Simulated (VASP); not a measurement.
# Te (R-3m) in VASP: settings compared

Te is run at these levels: PBEsol, revPBE; tasks: single point, elastic constants.

All numbers are computed with VASP 6.6.1; they aren't measurements. Logs are shortened: lines on timing, memory, paths and dates and some standing lists are left out, and cuts for length are marked.

## (1) The cell of the first run

It takes space group R-3m (No. 166, trigonal). The conventional cell has a = 4.612 Å, b = 4.612 Å, c = 5.073 Å, α = 90.00°, β = 90.00°, γ = 120.00°. Te (site symmetry -3m) has 12 Te at 3.15 to 4.30 Å within 4.4 Å.

## (2) Single point, PBEsol

POSCAR reads:

```
Te
1.0
    2.3059043427      1.3313144930      1.6909537039
   -2.3059043427      1.3313144930      1.6909537039
    0.0000000000     -2.6626289860      1.6909537039
Te
1
Direct
    0.5000000000      0.5000000000      0.5000000000
```

INCAR.step1 reads:

```
SYSTEM = Te
ALGO = Normal
EDIFF = 1E-7
ENCUT = 520
GGA = PS
ISIF = 2
ISMEAR = -1
LASPH = .True.
LCHARG = .True.
LREAL = .False.
LWAVE = .False.
NBANDS = 9
NELM = 60
PREC = Accurate
SIGMA = 0.05
```

KPOINTS.step1 reads:

```
k-points
0
Gamma
  9 9 9
  0 0 0
```

INCAR.step2 reads:

```
SYSTEM = Te
ALGO = Normal
EDIFF = 1E-7
ENCUT = 520
GGA = PS
ICHARG = 11
ISIF = 2
ISMEAR = -5
LASPH = .True.
LCHARG = .False.
LORBIT = 10
LREAL = .False.
LWAVE = .False.
NEDOS = 2001
NELM = 60
PREC = Accurate
SIGMA = 0.05
```

KPOINTS.step2 reads:

```
k-points
0
Gamma
  14 14 14
  0 0 0
```

Potentials or basis: VASP PAW PBE potentials, release 64 (Te).

The run is started by

```bash
$ cat potpaw_PBE.64/Te/POTCAR > POTCAR
$ cp INCAR.step1 INCAR
$ cp KPOINTS.step1 KPOINTS
$ mpirun -np 1 vasp_std > vasp.out
$ cp INCAR.step2 INCAR
$ cp KPOINTS.step2 KPOINTS
$ mpirun -np 1 vasp_std > vasp.out
```

OUTCAR:

```text
SYSTEM = Te
   EDIFF = 1E-7
   ENCUT = 520
   GGA = PS
   ICHARG = 11
   ISIF = 2
   ISMEAR = -5
   LASPH = .True.
   LORBIT = 10
   LREAL = .False.
   NELM = 60
   PREC = Accurate

 ion  position               nearest neighbor table
   1  0.500  0.500  0.500-

  LATTYP: Found a trigonal (rhomboedric) cell.
 ALAT       =     3.1541904739
 COS(alpha) =    -0.0688991668

  Lattice vectors:

 A1 = (   2.3059043427,   1.3313144930,   1.6909537039)
 A2 = (  -2.3059043427,   1.3313144930,   1.6909537039)
 A3 = (   0.0000000000,  -2.6626289860,   1.6909537039)

Analysis of symmetry for initial positions (statically):
=====================================================================
 Subroutine PRICEL returns:
 Original cell was already a primitive cell.

 Routine SETGRP: Setting up the symmetry group for a
 trigonal (rhombohedral) supercell.

 Subroutine GETGRP returns: Found 12 space group operations
 (whereof 12 operations were pure point group operations)
 out of a pool of 12 trial point group operations.

The static configuration has the point symmetry D_3d.

Analysis of symmetry for dynamics (positions and initial velocities):
=====================================================================
 Subroutine PRICEL returns:
 Original cell was already a primitive cell.

 Routine SETGRP: Setting up the symmetry group for a
 trigonal (rhombohedral) supercell.

 Subroutine GETGRP returns: Found 12 space group operations
 (whereof 12 operations were pure point group operations)
 out of a pool of 12 trial point group operations.

The dynamic configuration has the point symmetry D_3d.

 Subroutine INISYM returns: Found 12 space group operations
 (whereof 12 operations are pure point group operations),
 and found     1 'primitive' translations

----------------------------------------------------------------------------------------

                                     Primitive cell

  volume of cell :      31.1462

  direct lattice vectors                    reciprocal lattice vectors
     2.305904343  1.331314493  1.690953704     0.216834667  0.125189553  0.197127415
    -2.305904343  1.331314493  1.690953704    -0.216834667  0.125189553  0.197127415
     0.000000000 -2.662628986  1.690953704     0.000000000 -0.250379107  0.197127415

  length of vectors
     3.154190474  3.154190474  3.154190474     0.318667405  0.318667405  0.318667405

  position of ions in fractional coordinates (direct lattice)
     0.500000000  0.500000000  0.500000000

  ion indices of the primitive-cell ions
   primitive index   ion index
                 1           1

----------------------------------------------------------------------------------------

 KPOINTS: k-points

Automatic generation of k-mesh.
 Grid dimensions read from file:
 generate k-points for:   14   14   14

 Generating k-lattice:

  Cartesian coordinates                     Fractional coordinates (reciprocal lattice)
     0.015488190  0.008942111  0.014080530     0.071428571  0.000000000  0.000000000
    -0.015488190  0.008942111  0.014080530     0.000000000  0.071428571  0.000000000
     0.000000000 -0.017884222  0.014080530     0.000000000  0.000000000  0.071428571

  Length of vectors
     0.022761957  0.022761957  0.022761957

  Shift w.r.t. Gamma in fractional coordinates (k-lattice)
     0.000000000  0.000000000  0.000000000

 TETIRR: Found   4068 inequivalent tetrahedra from    16464

 Subroutine IBZKPT returns following result:
 ===========================================

 Found    288 irreducible k-points:

 Following reciprocal coordinates:
            Coordinates               Weight
  0.000000  0.000000  0.000000      1.000000
  0.071429 -0.000000  0.000000      6.000000
  0.142857 -0.000000  0.000000      6.000000
  0.214286  0.000000  0.000000      6.000000
  0.285714 -0.000000  0.000000      6.000000
  0.357143  0.000000  0.000000      6.000000
[... 16 lines left out ...]
  0.214286  0.142857  0.000000     12.000000
  0.285714  0.142857  0.000000     12.000000
 [... further k-points ...]
   k-points           NKPTS =    288   k-points in BZ     NKDIM =    288   number of bands    NBANDS=      7
   number of dos      NEDOS =   2001   number of ions     NIONS =      1
   total plane-waves  NPLWV =  13824
   dimension x,y,z NGX =    24 NGY =   24 NGZ =   24
   dimension x,y,z NGXF=    48 NGYF=   48 NGZF=   48
   ions per type =               1
   NGX,Y,Z   is equivalent  to a cutoff of  12.65, 12.65, 12.65 a.u.
   NGXF,Y,Z  is equivalent  to a cutoff of  25.30, 25.30, 25.30 a.u.
 SYSTEM =  Te
   PREC   = accura    normal or accurate (medium, high low for compatibility)
   ISTART =      0    job   : 0-new  1-cont  2-samecut
   ICHARG =     11    charge: 1-file 2-atom 10-const
   ISPIN  =      1    spin polarized calculation?
   LNONCOLLINEAR =      F non collinear calculations
   LSORBIT =      F    spin-orbit coupling
   LASPH  =      T    aspherical Exc in radial PAW
   ENCUT  =  520.0 eV  38.22 Ry    6.18 a.u.   5.86  5.86  5.86*2*pi/ulx,y,z
   NELM   =     60;   NELMIN=  2; NELMDL=  0     # of ELM steps
   EDIFF  = 0.1E-06   stopping-criterion for ELM
   LREAL  =      F    real-space projection
   EDIFFG = 0.1E-05   stopping-criterion for IOM
   NSW    =      0    number of steps for IOM
   IBRION =     -1    ionic relax: 0-MD 1-quasi-New 2-CG
   NFREE  =      0    steps in history (QN), initial steepest desc. (CG)
   ISIF   =      2    stress and relaxation
   ISYM   =      2    0-nonsym 1-usesym 2-fastsym
   POTIM  = 0.5000    time-step for ionic-motion
   TEBEG  =    0.0;   TEEND  =   0.0 temperature during run
   PSTRESS=    0.0 pullay stress
   NELECT =       6.0000    total number of electrons
   NUPDOWN=      -1.0000    fix difference up-down
   EMIN   =  10.00;   EMAX   =-10.00  energy-range for DOS
   EFERMI =   0.00;   METHOD = LEGACY
   ISMEAR =    -5;   SIGMA  =   0.05  broadening in eV -4-tet -1-fermi 0-gaus
   EFERMI_NEDOS =   21; number of points for ismear=-14 and -15
   IALGO  =     38    algorithm
   IMIX   =      4    mixing-type and parameters
     AMIX     =   0.40;   BMIX     =  1.00
     AMIX_MAG =   1.60;   BMIX_MAG =  1.00
  volume/ion in A,a.u.               =      31.15       210.18
  Fermi-wavevector in a.u.,A,eV,Ry     =   0.945490  1.786717 12.162947  0.893951
  Thomas-Fermi vector in A             =   2.073397
   LORBIT       =     10    0 simple, 1 ext, 2 COOP (PROOUT), +10 PAW based schemes
   GGA     = PS    functional components
   LHFCALC =     F    Hartree Fock is set to
   AEXX    =    0.0000 exact exchange contribution
   IVDW    =     0    specifies the selected vdW correction
   LEPSILON=     F    determine dielectric tensor
   LRPA    =     F    only Hartree local field effects (RPA)
 non-spin polarized calculation
 Fermi weights with tetrahedron method with Bloechl corrections
  energy-cutoff  :      520.00
  volume of cell :       31.15
 maximum number of plane-waves:       861

 number of electron       5.9999999 magnetization

 Free energy of the ion-electron system (eV)
  ---------------------------------------------------
  ext. energy  EPLUGINS =         0.00000000
  ---------------------------------------------------
  free energy    TOTEN  =        -3.50403987 eV

  energy without entropy =       -3.50403987  energy(sigma->0) =       -3.50403987

 E-fermi :   6.9254     XC(G=0):  -9.6472

 val. band max:        7.2114659864   @ k =   0.0714   0.0714   0.0714
 cond. band min:       6.6815205210   @ k =   0.2857   0.1429   0.1429
 fundamental gap:     -0.5299454654
 Fermi energy:         6.9253732520

 k-point     1 :       0.0000    0.0000    0.0000
  band No.  band energies     occupation
      1      -7.0397      2.00000
      2       7.9200      0.00000
      3       8.3846      0.00000
      4       8.3846      0.00000
      5      13.0112      0.00000
      6      13.0112      0.00000
      7      13.5002      0.00000

 k-point     2 :       0.0714   -0.0000    0.0000
  band No.  band energies     occupation
      1      -6.9755      2.00000
      2       7.4162      0.23561
      3       8.1846      0.00000
      4       8.4381      0.00000
      5      13.0718      0.00000
      6      13.3416      0.00000
      7      14.1172      0.00000

 k-point     3 :       0.1429   -0.0000    0.0000
  band No.  band energies     occupation
      1      -6.7862      2.00000
      2       5.9649      2.08310
      3       8.2946      0.00000
      4       8.5932      0.00000
      5      13.2505      0.00000
      6      13.6023      0.00000
      7      15.9047      0.00000

 k-point     4 :       0.2143    0.0000    0.0000
  band No.  band energies     occupation
      1      -6.4834      2.00000
      2       4.3966      2.00000
      3       8.5252      0.00000
      4       8.8336      0.00000
      5      13.5350      0.00000
      6      13.9616      0.00000
      7      17.8670      0.00000

 k-point     5 :       0.2857   -0.0000    0.0000
  band No.  band energies     occupation
      1      -6.0927      2.00000
      2       2.9522      2.00000
      3       8.8137      0.00000
      4       9.1283      0.00000
      5      13.8965      0.00000
      6      14.4474      0.00000
      7      18.2194      0.00000
[... 161 lines left out ...]
 k-point    22 :       0.1429    0.1429    0.0000
  band No.  band energies     occupation
      1      -6.5060      2.00000
      2       5.9719      2.01166
      3       6.0907      1.92113
      4       8.6546      0.00000
      5      13.7328      0.00000
      6      16.2786      0.00000
      7      16.3952      0.00000

 k-point    23 :       0.2143    0.1429    0.0000
  band No.  band energies     occupation
      1      -6.1922      2.00000
      2       4.4718      2.00000
      3       6.2363      1.87603
      4       8.8901      0.00000
      5      14.0676      0.00000
      6      16.5462      0.00000
      7      18.0851      0.00000

 k-point    24 :       0.2857    0.1429    0.0000
  band No.  band energies     occupation
      1      -5.7945      2.00000
      2       3.0512      2.00000
      3       6.5366      1.60281
      4       9.1819      0.00000
      5      14.4761      0.00000
      6      16.3326      0.00000
      7      18.2227      0.00000

 [... further k-points ...]

------------------------ aborting loop because EDIFF is reached ----------------------------------------

  FORCE on cell =-STRESS in cart. coord.  units (eV):
  Direction    XX          YY          ZZ          XY          YZ          ZX
  --------------------------------------------------------------------------------------
  -------------------------------------------------------------------------------------
  Total       -0.0915607     -0.0915607     -0.0567986      0.0000000     -0.0000000     -0.0000000
  in kB       -4.7099315     -4.7099315     -2.9217530      0.0000000     -0.0000000     -0.0000000
  external PRESSURE =      -4.1138720 kB  Pullay stress =       0.0000000 kB

 VOLUME and BASIS-vectors are now :
 -----------------------------------------------------------------------------
  energy-cutoff  :      520.00
  volume of cell :       31.15
      direct lattice vectors                 reciprocal lattice vectors
     2.305904343  1.331314493  1.690953704     0.216834667  0.125189553  0.197127415
    -2.305904343  1.331314493  1.690953704    -0.216834667  0.125189553  0.197127415
     0.000000000 -2.662628986  1.690953704     0.000000000 -0.250379107  0.197127415

 POSITION                                       TOTAL-FORCE (eV/Angst)
 -----------------------------------------------------------------------------------
      0.00000      0.00000      2.53643         0.000000      0.000000      0.000000
 -----------------------------------------------------------------------------------
    total drift:                                0.000000      0.000000     -0.000000

  FREE ENERGIE OF THE ION-ELECTRON SYSTEM (eV)
  ---------------------------------------------------
  free  energy   TOTEN  =        -3.5040398654 eV

  energy  without entropy=       -3.5040398654  energy(sigma->0) =       -3.50403987

 total charge

# of ion       s       p       d       tot
------------------------------------------
    1        1.443   1.776   0.049   3.268
```

It took 27 s on 1 thread of AMD EPYC 7R13 (Zen 3), shared host; peak memory 0.15 GiB.

Results:

* Valence electrons inside the program's atomic spheres: Te 3.27

Caveat: the PAW data sets were made with another functional, which shifts forces and pressure a little; spin-orbit coupling is left out, which moves the levels of the heavy elements; tetrahedron occupations give inexact forces and stress in metals.

## (3) Elastic constants, PBEsol

INCAR reads:

```
SYSTEM = Te
  PREC = Accurate
  ENCUT = 600
  EDIFF = 1E-8
  ISMEAR = -1
  SIGMA = 0.05
  LREAL = .FALSE.
  LASPH = .TRUE.
  NELM = 100
  ALGO = Normal
  ISIF = 3
  LWAVE = .FALSE.
  LCHARG = .FALSE.
  GGA = PS
  IBRION = 6
  NFREE = 2
  POTIM = 0.015
  NSW = 1
```

KPOINTS reads:

```
Automatic mesh
0
G
  7 7 7
  0 0 0
```

POSCAR is that of step 2.

Potentials or basis: VASP PAW PBE potentials, release 64 (Te).

The run is started by

```bash
$ cat potpaw_PBE.64/Te/POTCAR > POTCAR
$ mpirun -np 1 vasp_std > vasp.out
```

It took 2.9 min on 1 thread of AMD EPYC 7R13 (Zen 3), shared host; peak memory 0.21 GiB.

It converged, with:

```yaml
Voigt_bulk_modulus: 57 GPa
```

Elastic tensor in Voigt notation (GPa, in the Cartesian axes of the cell as first typed):
```
 82  49  51   2   0   0
 49  82  51  -2   0   0
 51  51  49   0   0   0
  2  -2   0 -16   0   0
  0   0   0   0 -16   2
  0   0   0   0   2  16
```

Clamped-ion elastic tensor (GPa):
```
 82  49  51   2   0   0
 49  82  51  -2   0   0
 51  51  49   0   0   0
  2  -2   0 -16   0   0
  0   0   0   0 -16   2
  0   0   0   0   2  16
```

Pressure term: the pressures along x, y and z are −0.63, −0.63 and −0.01 GPa, from OUTCAR's first "in kB" line. That line isn't among those quoted here. By the convention of its IBRION = 6 tables, VASP leaves the pressure out of the nine constants of the upper-left block (C11, C12, …, C33). The slopes of stress against strain, which give the moduli and decide stability, include it. So each of those nine had the mean of the pressures along its two axes added, and the others, such as C44, are unchanged. For a stress that isn't hydrostatic this is approximate, and the constants may still be off by about 0.62 GPa. That makes C11 82 GPa in place of 83, and the Voigt bulk modulus 57 GPa in place of 58.

Caveat: the elastic tensor has a negative eigenvalue, so either the cell is unstable as it stands or the mesh is too thin; the PAW data sets were made with another functional, which shifts forces and pressure a little; spin-orbit coupling is left out, which moves the levels of the heavy elements.

## (4) Single point, revPBE

POSCAR is that of step 3.

INCAR.step1 reads:

```
PREC = Accurate
ENCUT = 520
EDIFF = 1E-7
ISMEAR = -4
SIGMA = 0.05
LREAL = False
LASPH = True
NELM = 60
ALGO = Normal
ISIF = 2
LWAVE = False
LCHARG = True
GGA = RE
NBANDS = 9
```

KPOINTS.step1 reads:

```
Automatic mesh
0
Gamma
  6 6 6
```

INCAR.step2 reads:

```
PREC = Accurate
ENCUT = 520
EDIFF = 1E-7
ISMEAR = -5
SIGMA = 0.05
LREAL = False
LASPH = True
NELM = 60
ALGO = Normal
ISIF = 2
LWAVE = False
LCHARG = False
GGA = RE
LORBIT = 11
NEDOS = 2001
ICHARG = 11
```

KPOINTS.step2 reads:

```
Automatic mesh
0
Gamma
  9 9 9
```

The run is started by

```bash
$ cat potpaw_PBE.64/Te/POTCAR > POTCAR
$ cp INCAR.step1 INCAR
$ cp KPOINTS.step1 KPOINTS
$ mpirun -np 1 vasp_std > vasp.out
$ cp INCAR.step2 INCAR
$ cp KPOINTS.step2 KPOINTS
$ mpirun -np 1 vasp_std > vasp.out
```

It took 18 s on 1 thread of Intel Xeon 8259CL, shared host; peak memory 0.14 GiB.

It converged, with:

* Valence electrons inside the program's atomic spheres: Te 3.28

Levels at points of the mesh, in eV from the Fermi level:
```csv
k point,band 1,band 2,band 3,band 4,band 5,band 6
"(0.00, 0.00, 0.00)",-13.96,0.96,1.44,1.44,6.04,6.04
```

Caveat: the PAW data sets were made with another functional, which shifts forces and pressure a little; spin-orbit coupling is left out, which moves the levels of the heavy elements; tetrahedron occupations give inexact forces and stress in metals.
